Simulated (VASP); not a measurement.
# RbNa3Te2 (P-3m1) in VASP: a series of runs

The runs below take RbNa3Te2 through single point, with PBE.

Program: VASP 6.6.1. These are calculated values, not measurements. Logs are shortened: lines on timing, memory, paths and dates and some standing lists are left out, and cuts for length are marked.

## (1) The cell of the first run

Symmetry: P-3m1, No. 164, trigonal system. The conventional cell has a = 5.217 Å, b = 5.217 Å, c = 8.490 Å, α = 90.00°, β = 90.00°, γ = 120.00°. Within 5.0 Å of Rb (site symmetry -3m) lie 6 Te at 3.85 Å and 8 Na at 4.17 to 4.25 Å. Within 4.2 Å of Na (site symmetry 3m) lie 4 Te at 3.05 to 3.22 Å and 6 Na at 3.31 to 4.07 Å and 3 Rb at 4.17 Å. Within 4.4 Å of Na (site symmetry -3m) lie 6 Na at 3.31 Å and 6 Te at 3.54 Å and 2 Rb at 4.25 Å. Te (site symmetry 3m) has 7 Na at 3.05 to 3.54 Å and 3 Rb at 3.85 Å within 4.0 Å.

## (2) Single point, PBE (33.36 Å³/atom)

File INCAR:

```
SYSTEM = RbNa3Te2
PREC     = Accurate       ! precision mode
ENCUT    = 520            ! plane-wave cutoff, eV
EDIFF    = 1E-6           ! SCF threshold, eV
ISMEAR   = 0              ! smearing method
SIGMA    = 0.02           ! smearing width, eV
LREAL    = .False.        ! projectors in reciprocal space
LASPH    = .True.         ! aspherical terms in the spheres
NELM     = 60             ! most SCF steps
ALGO     = Normal         ! electronic algorithm
ISIF     = 2              ! what is computed and relaxed
LWAVE    = .False.        ! write WAVECAR
LCHARG   = .True.         ! write CHGCAR
GGA      = PE             ! functional
LELF     = .True.         ! ELF
LVHAR    = .True.       
NBANDS   = 30             ! bands
```

File KPOINTS:

```
regular mesh
0
Gamma
  6 6 4
  0 0 0
```

File POSCAR:

```
RbNa3Te2
1.0
    5.2174435662      0.0000000000      0.0000000000
   -2.6087217831      4.5184386711      0.0000000000
    0.0000000000      0.0000000000      8.4902380568
Rb Na Te
1 3 2
Direct
    0.0000000000      0.0000000000      0.0000000000
    0.3333333333      0.6666666667      0.3389252263
    0.6666666667      0.3333333333      0.6610747737
    0.0000000000      0.0000000000      0.5000000000
    0.3333333333      0.6666666667      0.7184596048
    0.6666666667      0.3333333333      0.2815403952
```

Potentials or basis: VASP PAW PBE potentials, release 64 (Rb_sv, Na_pv, Te).

Started as:

```console
> cat potpaw_PBE.64/Rb_sv/POTCAR potpaw_PBE.64/Na_pv/POTCAR potpaw_PBE.64/Te/POTCAR > POTCAR
> mpirun -np 1 vasp_std > vasp.out
```

OUTCAR:

```text
SYSTEM = RbNa3Te2
   PREC = Accurate
   ENCUT = 520
   EDIFF = 1E-6
   ISMEAR = 0
   LREAL = .False.
   LASPH = .True.
   NELM = 60
   ISIF = 2
   GGA = PE

 ion  position               nearest neighbor table
   1  0.000  0.000  0.000-   5 3.85   6 3.85   5 3.85   6 3.85   6 3.85   5 3.85   2 4.17   3 4.17
                             2 4.17   3 4.17   2 4.17   3 4.17   4 4.25   4 4.25
   2  0.333  0.667  0.339-   6 3.05   6 3.05   6 3.05   5 3.22   1 4.17   1 4.17   1 4.17
   3  0.667  0.333  0.661-   5 3.05   5 3.05   5 3.05   6 3.22   1 4.17   1 4.17   1 4.17
   4  0.000  0.000  0.500-   1 4.25   1 4.25
   5  0.333  0.667  0.718-   3 3.05   3 3.05   3 3.05   2 3.22   1 3.85   1 3.85   1 3.85
   6  0.667  0.333  0.282-   2 3.05   2 3.05   2 3.05   3 3.22   1 3.85   1 3.85   1 3.85

  LATTYP: Found a hexagonal cell.
 ALAT       =     5.2174435662
 C/A-ratio  =     1.6272793273

  Lattice vectors:

 A1 = (   5.2174435662,   0.0000000000,   0.0000000000)
 A2 = (  -2.6087217831,   4.5184386711,   0.0000000000)
 A3 = (   0.0000000000,   0.0000000000,   8.4902380568)

Analysis of symmetry for initial positions (statically):
=====================================================================
 Subroutine PRICEL returns:
 Original cell was already a primitive cell.

 Routine SETGRP: Setting up the symmetry group for a
 hexagonal supercell.

 Subroutine GETGRP returns: Found 12 space group operations
 (whereof 12 operations were pure point group operations)
 out of a pool of 24 trial point group operations.

The static configuration has the point symmetry D_3d.

Analysis of symmetry for dynamics (positions and initial velocities):
=====================================================================
 Subroutine PRICEL returns:
 Original cell was already a primitive cell.

 Routine SETGRP: Setting up the symmetry group for a
 hexagonal supercell.

 Subroutine GETGRP returns: Found 12 space group operations
 (whereof 12 operations were pure point group operations)
 out of a pool of 24 trial point group operations.

The dynamic configuration has the point symmetry D_3d.

 Subroutine INISYM returns: Found 12 space group operations
 (whereof 12 operations are pure point group operations),
 and found     1 'primitive' translations

----------------------------------------------------------------------------------------

                                     Primitive cell

  volume of cell :     200.1548

  direct lattice vectors                    reciprocal lattice vectors
     5.217443566  0.000000000  0.000000000     0.191664747  0.110657693  0.000000000
    -2.608721783  4.518438671  0.000000000     0.000000000  0.221315386  0.000000000
     0.000000000  0.000000000  8.490238057     0.000000000  0.000000000  0.117782328

  length of vectors
     5.217443566  5.217443566  8.490238057     0.221315386  0.221315386  0.117782328

  position of ions in fractional coordinates (direct lattice)
     0.000000000  0.000000000  0.000000000
     0.333333333  0.666666667  0.338925226
     0.666666667  0.333333333  0.661074774
     0.000000000  0.000000000  0.500000000
     0.333333333  0.666666667  0.718459605
     0.666666667  0.333333333  0.281540395

  ion indices of the primitive-cell ions
   primitive index   ion index
                 1           1
                 2           2
                 3           3
                 4           4
                 5           5
                 6           6

----------------------------------------------------------------------------------------

 KPOINTS: regular mesh

Automatic generation of k-mesh.
 Grid dimensions read from file:
 generate k-points for:    6    6    4

 Generating k-lattice:

  Cartesian coordinates                     Fractional coordinates (reciprocal lattice)
     0.031944124  0.018442949  0.000000000     0.166666667 -0.000000000  0.000000000
     0.000000000  0.036885898  0.000000000     0.000000000  0.166666667  0.000000000
     0.000000000  0.000000000  0.029445582     0.000000000  0.000000000  0.250000000

  Length of vectors
     0.036885898  0.036885898  0.029445582

  Shift w.r.t. Gamma in fractional coordinates (k-lattice)
     0.000000000  0.000000000  0.000000000

 Subroutine IBZKPT returns following result:
 ===========================================

 Found     24 irreducible k-points:

 Following reciprocal coordinates:
            Coordinates               Weight
  0.000000  0.000000  0.000000      1.000000
  0.166667 -0.000000  0.000000      6.000000
  0.333333 -0.000000  0.000000      6.000000
  0.500000 -0.000000  0.000000      3.000000
  0.166667  0.166667  0.000000      6.000000
  0.333333  0.166667  0.000000     12.000000
[... 16 lines left out ...]
  0.333333  0.166667  0.500000     12.000000
  0.333333  0.333333  0.500000      2.000000
   k-points           NKPTS =     24   k-points in BZ     NKDIM =     24   number of bands    NBANDS=     30
   number of dos      NEDOS =    301   number of ions     NIONS =      6
   total plane-waves  NPLWV = 102400
   dimension x,y,z NGX =    40 NGY =   40 NGZ =   64
   dimension x,y,z NGXF=    80 NGYF=   80 NGZF=  128
   ions per type =               1   3   2
   NGX,Y,Z   is equivalent  to a cutoff of  12.75, 12.75, 12.53 a.u.
   NGXF,Y,Z  is equivalent  to a cutoff of  25.49, 25.49, 25.06 a.u.
 SYSTEM =  RbNa3Te2
   PREC   = accura    normal or accurate (medium, high low for compatibility)
   ISTART =      0    job   : 0-new  1-cont  2-samecut
   ICHARG =      2    charge: 1-file 2-atom 10-const
   ISPIN  =      1    spin polarized calculation?
   LNONCOLLINEAR =      F non collinear calculations
   LSORBIT =      F    spin-orbit coupling
   LASPH  =      T    aspherical Exc in radial PAW
   ENCUT  =  520.0 eV  38.22 Ry    6.18 a.u.   9.70  9.70 15.79*2*pi/ulx,y,z
   NELM   =     60;   NELMIN=  2; NELMDL= -5     # of ELM steps
   EDIFF  = 0.1E-05   stopping-criterion for ELM
   LREAL  =      F    real-space projection
   EDIFFG = 0.1E-04   stopping-criterion for IOM
   NSW    =      0    number of steps for IOM
   IBRION =     -1    ionic relax: 0-MD 1-quasi-New 2-CG
   NFREE  =      0    steps in history (QN), initial steepest desc. (CG)
   ISIF   =      2    stress and relaxation
   ISYM   =      2    0-nonsym 1-usesym 2-fastsym
   POTIM  = 0.5000    time-step for ionic-motion
   TEBEG  =    0.0;   TEEND  =   0.0 temperature during run
   PSTRESS=    0.0 pullay stress
   NELECT =      42.0000    total number of electrons
   NUPDOWN=      -1.0000    fix difference up-down
   EMIN   =  10.00;   EMAX   =-10.00  energy-range for DOS
   EFERMI =   0.00;   METHOD = LEGACY
   ISMEAR =     0;   SIGMA  =   0.02  broadening in eV -4-tet -1-fermi 0-gaus
   EFERMI_NEDOS =   21; number of points for ismear=-14 and -15
   IALGO  =     38    algorithm
   IMIX   =      4    mixing-type and parameters
     AMIX     =   0.40;   BMIX     =  1.00
     AMIX_MAG =   1.60;   BMIX_MAG =  1.00
  volume/ion in A,a.u.               =      33.36       225.12
  Fermi-wavevector in a.u.,A,eV,Ry     =   0.972828  1.838378 12.876468  0.946394
  Thomas-Fermi vector in A             =   2.103158
   LORBIT       =      0    0 simple, 1 ext, 2 COOP (PROOUT), +10 PAW based schemes
   GGA     = PE    functional components
   LHFCALC =     F    Hartree Fock is set to
   AEXX    =    0.0000 exact exchange contribution
   IVDW    =     0    specifies the selected vdW correction
   LEPSILON=     F    determine dielectric tensor
   LRPA    =     F    only Hartree local field effects (RPA)
 non-spin polarized calculation
 Gauss-broadening in eV      SIGMA  =   0.02
  energy-cutoff  :      520.00
  volume of cell :      200.15
 maximum number of plane-waves:      5412
 NGX is ok and might be reduce to    40

 number of electron      42.0000002 magnetization

 Free energy of the ion-electron system (eV)
  ---------------------------------------------------
  ext. energy  EPLUGINS =         0.00000000
  ---------------------------------------------------
  free energy    TOTEN  =       -16.77677212 eV

  energy without entropy =      -16.77677212  energy(sigma->0) =      -16.77677212

 E-fermi :   1.4124     XC(G=0):  -7.6516

 val. band max:        1.3229694321   @ k =   0.0000   0.0000   0.0000
 cond. band min:       3.0632574097   @ k =   0.0000   0.0000   0.0000
 fundamental gap:      1.7402879776
 Fermi energy:         1.4124450502

 k-point     1 :       0.0000    0.0000    0.0000
  band No.  band energies     occupation
      1     -25.1382      2.00000
      2     -22.6295      2.00000
      3     -22.6259      2.00000
      4     -22.6259      2.00000
      5     -21.9157      2.00000
      6     -21.9107      2.00000
[... 22 lines left out ...]
     29       6.7517      0.00000
     30       6.7517      0.00000

 k-point     2 :       0.1667   -0.0000    0.0000
  band No.  band energies     occupation
      1     -25.1378      2.00000
      2     -22.6296      2.00000
      3     -22.6261      2.00000
      4     -22.6260      2.00000
      5     -21.9154      2.00000
      6     -21.9114      2.00000
[... 22 lines left out ...]
     29       6.8483      0.00000
     30       7.1454      0.00000

 k-point     3 :       0.3333   -0.0000    0.0000
  band No.  band energies     occupation
      1     -25.1368      2.00000
      2     -22.6297      2.00000
      3     -22.6264      2.00000
      4     -22.6263      2.00000
      5     -21.9148      2.00000
      6     -21.9126      2.00000
[... 22 lines left out ...]
     29       7.4991      0.00000
     30       7.8451      0.00000

 k-point     4 :       0.5000   -0.0000    0.0000
  band No.  band energies     occupation
      1     -25.1364      2.00000
      2     -22.6298      2.00000
      3     -22.6266      2.00000
      4     -22.6264      2.00000
      5     -21.9141      2.00000
      6     -21.9135      2.00000
[... 22 lines left out ...]
     29       7.8886      0.00000
     30       8.1615      0.00000

 k-point     5 :       0.1667    0.1667    0.0000
  band No.  band energies     occupation
      1     -25.1371      2.00000
      2     -22.6297      2.00000
      3     -22.6263      2.00000
      4     -22.6262      2.00000
      5     -21.9150      2.00000
      6     -21.9122      2.00000
[... 22 lines left out ...]
     29       7.4069      0.00000
     30       7.6485      0.00000
[... 526 lines left out ...]
     29       8.4246      0.00000
     30       8.4454      0.00000

 k-point    22 :       0.1667    0.1667    0.5000
  band No.  band energies     occupation
      1     -25.1371      2.00000
      2     -22.6297      2.00000
      3     -22.6263      2.00000
      4     -22.6262      2.00000
      5     -21.9150      2.00000
      6     -21.9122      2.00000
[... 22 lines left out ...]
     29       7.0641      0.00000
     30       7.8360      0.00000

 k-point    23 :       0.3333    0.1667    0.5000
  band No.  band energies     occupation
      1     -25.1364      2.00000
      2     -22.6298      2.00000
      3     -22.6265      2.00000
      4     -22.6264      2.00000
      5     -21.9142      2.00000
      6     -21.9131      2.00000
[... 22 lines left out ...]
     29       7.5645      0.00000
     30       8.1815      0.00000

 k-point    24 :       0.3333    0.3333    0.5000
  band No.  band energies     occupation
      1     -25.1362      2.00000
      2     -22.6298      2.00000
      3     -22.6266      2.00000
      4     -22.6266      2.00000
      5     -21.9136      2.00000
      6     -21.9136      2.00000
[... 22 lines left out ...]
     29       7.2712      0.00000
     30       7.6201      0.00000

------------------------ aborting loop because EDIFF is reached ----------------------------------------

  FORCE on cell =-STRESS in cart. coord.  units (eV):
  Direction    XX          YY          ZZ          XY          YZ          ZX
  --------------------------------------------------------------------------------------
  -------------------------------------------------------------------------------------
  Total        0.6634007      0.6634007      0.5770651      0.0000000      0.0000000      0.0000000
  in kB        5.3103174      5.3103174      4.6192280      0.0000000      0.0000000      0.0000000
  external PRESSURE =       5.0799543 kB  Pullay stress =       0.0000000 kB

 VOLUME and BASIS-vectors are now :
 -----------------------------------------------------------------------------
  energy-cutoff  :      520.00
  volume of cell :      200.15
      direct lattice vectors                 reciprocal lattice vectors
     5.217443566  0.000000000  0.000000000     0.191664747  0.110657693  0.000000000
    -2.608721783  4.518438671  0.000000000     0.000000000  0.221315386  0.000000000
     0.000000000  0.000000000  8.490238057     0.000000000  0.000000000  0.117782328

 POSITION                                       TOTAL-FORCE (eV/Angst)
 -----------------------------------------------------------------------------------
      0.00000      0.00000      0.00000        -0.000000      0.000000      0.000000
     -0.00000      3.01229      2.87756         0.000000     -0.000000     -0.007184
      2.60872      1.50615      5.61268        -0.000000      0.000000      0.007184
      0.00000      0.00000      4.24512        -0.000000      0.000000      0.000000
     -0.00000      3.01229      6.09989         0.000000      0.000000     -0.002348
      2.60872      1.50615      2.39034        -0.000000      0.000000      0.002348
 -----------------------------------------------------------------------------------
    total drift:                                0.000000     -0.000000     -0.000000

  FREE ENERGIE OF THE ION-ELECTRON SYSTEM (eV)
  ---------------------------------------------------
  free  energy   TOTEN  =       -16.7767721191 eV

  energy  without entropy=      -16.7767721191  energy(sigma->0) =      -16.77677212
```

Wall time 3.7 min (1 thread of Intel Xeon 8259CL, shared host); peak memory 0.38 GiB.

What came out:

```
Free energy            : -16.7768 eV
Pressure               : 0.5 GPa
Largest force          : 0.007 eV/Å
Band gap on the k mesh : 1.74 eV
```

Forces on the atoms (eV/Å):
```
Rb   0.000  0.000  0.000
Na   0.000  0.000 -0.007
Na   0.000  0.000  0.007
Na   0.000  0.000  0.000
Te   0.000  0.000 -0.002
Te   0.000  0.000  0.002
```

Caveat: spin-orbit coupling is left out, which moves the levels of the heavy elements.

## (3) Single point, PBE

This run uses another cell than the first one, of 34.39 Å³/atom.

File INCAR:

```
SYSTEM = RbNa3Te2
PREC     = Accurate       ! precision mode
ENCUT    = 520            ! plane-wave cutoff, eV
EDIFF    = 1E-6           ! SCF threshold, eV
ISMEAR   = 0              ! smearing method
SIGMA    = 0.02           ! smearing width, eV
LREAL    = .FALSE.        ! projectors in reciprocal space
LASPH    = .TRUE.         ! aspherical terms in the spheres
NELM     = 100            ! most SCF steps
ALGO     = Normal         ! electronic algorithm
ISIF     = 2              ! what is computed and relaxed
LWAVE    = .FALSE.        ! write WAVECAR
LCHARG   = .FALSE.        ! write CHGCAR
GGA      = PE             ! functional
NBANDS   = 30             ! bands
```

File KPOINTS:

```
Automatic mesh
0
G
  6 6 4
  0 0 0
```

File POSCAR:

```
RbNa3Te2
1.0
    5.2553253354      0.0000000000      0.0000000000
   -2.6276626677      4.5512452456      0.0000000000
    0.0000000000      0.0000000000      8.6270922240
Rb Na Te
1 3 2
Direct
    0.0000000000      0.0000000000      0.0000000000
    0.3333333333      0.6666666667      0.3406227343
    0.6666666667      0.3333333333      0.6593772657
    0.0000000000      0.0000000000      0.5000000000
    0.3333333333      0.6666666667      0.7158102127
    0.6666666667      0.3333333333      0.2841897873
```

Potentials or basis: VASP PAW PBE potentials, release 64 (Rb_sv, Na_pv, Te).

Started as:

```console
> cat potpaw_PBE.64/Rb_sv/POTCAR potpaw_PBE.64/Na_pv/POTCAR potpaw_PBE.64/Te/POTCAR > POTCAR
> mpirun -np 1 vasp_std > vasp.out
```

Run time: 4.1 min. Hardware: 1 thread of Intel Xeon 8259CL, shared host; peak memory 0.38 GiB.

It converged, with:

| Quantity | Value |
| --- | --- |
| Free energy | -16.7864 eV |
| Pressure | 0.0 GPa |
| Largest force | 0.007 eV/Å |
| Band gap on the k mesh | 1.69 eV |

Forces on the atoms (eV/Å):
```
Rb   0.000  0.000  0.000
Na   0.000  0.000 -0.003
Na   0.000  0.000  0.003
Na   0.000  0.000  0.000
Te   0.000  0.000  0.007
Te   0.000  0.000 -0.007
```

Levels at points of the mesh, in eV from the valence-band top:
| k point | band 17 | band 18 | band 19 | band 20 | band 21 | band 22 | band 23 | band 24 | band 25 | band 26 |
| --- | --- | --- | --- | --- | --- | --- | --- | --- | --- | --- |
| (0.00, 0.00, 0.00) | -0.58 | -0.58 | -0.25 | -0.25 | 0.00 | 1.69 | 3.13 | 4.21 | 4.93 | 4.93 |
| (0.50, 0.00, 0.00) | -1.61 | -0.89 | -0.79 | -0.52 | -0.49 | 2.60 | 3.62 | 4.31 | 5.02 | 5.42 |
| (0.00, 0.00, 0.50) | -0.77 | -0.49 | -0.49 | -0.36 | -0.36 | 2.68 | 2.89 | 4.24 | 4.46 | 4.46 |
| (0.50, 0.00, 0.50) | -1.86 | -0.92 | -0.69 | -0.44 | -0.32 | 2.83 | 3.42 | 3.64 | 4.52 | 5.37 |

Caveat: spin-orbit coupling is left out, which moves the levels of the heavy elements. A k mesh can miss the band edges.

## (4) Single point, PBE

This run uses another cell than the first one, of 34.39 Å³/atom.

File INCAR:

```
  ALGO = Normal
  EDIFF = 1E-6
  ENCUT = 520
  GGA = PE
  ISIF = 2
  ISMEAR = 0
  LASPH = True
  LCHARG = False
  LREAL = False
  LWAVE = False
  NBANDS = 30
  NELM = 60
  PREC = Accurate
  SIGMA = 0.02
```

File KPOINTS:

```
k-points
0
Gamma
  6 6 4
```

POSCAR is that of step 3.

Started as:

```console
> cat potpaw_PBE.64/Rb_sv/POTCAR potpaw_PBE.64/Na_pv/POTCAR potpaw_PBE.64/Te/POTCAR > POTCAR
> mpirun -np 1 vasp_std > vasp.out
```

Wall time 4.2 min (1 thread of Intel Xeon 8259CL, shared host); peak memory 0.38 GiB.

Results (log left out):

| Item | Value |
| --- | --- |
| Free energy | -16.7864 eV |
| Pressure | 0.0 GPa |
| Largest force | 0.007 eV/Å |
| Band gap on the k mesh | 1.69 eV |

Forces on the atoms (eV/Å):
```
Rb   0.000  0.000  0.000
Na   0.000  0.000 -0.003
Na   0.000  0.000  0.003
Na   0.000  0.000  0.000
Te   0.000  0.000  0.007
Te   0.000  0.000 -0.007
```

Levels at points of the mesh, in eV from the valence-band top:
```
           k point  band 19  band 20  band 21  band 22  band 23  band 24
(0.00, 0.00, 0.00)    -0.25    -0.25     0.00     1.69     3.13     4.21
(0.50, 0.00, 0.00)    -0.79    -0.52    -0.49     2.60     3.62     4.31
(0.00, 0.00, 0.50)    -0.49    -0.36    -0.36     2.68     2.89     4.24
(0.50, 0.00, 0.50)    -0.69    -0.44    -0.32     2.83     3.42     3.64
```

Caveat: spin-orbit coupling is left out, which moves the levels of the heavy elements.
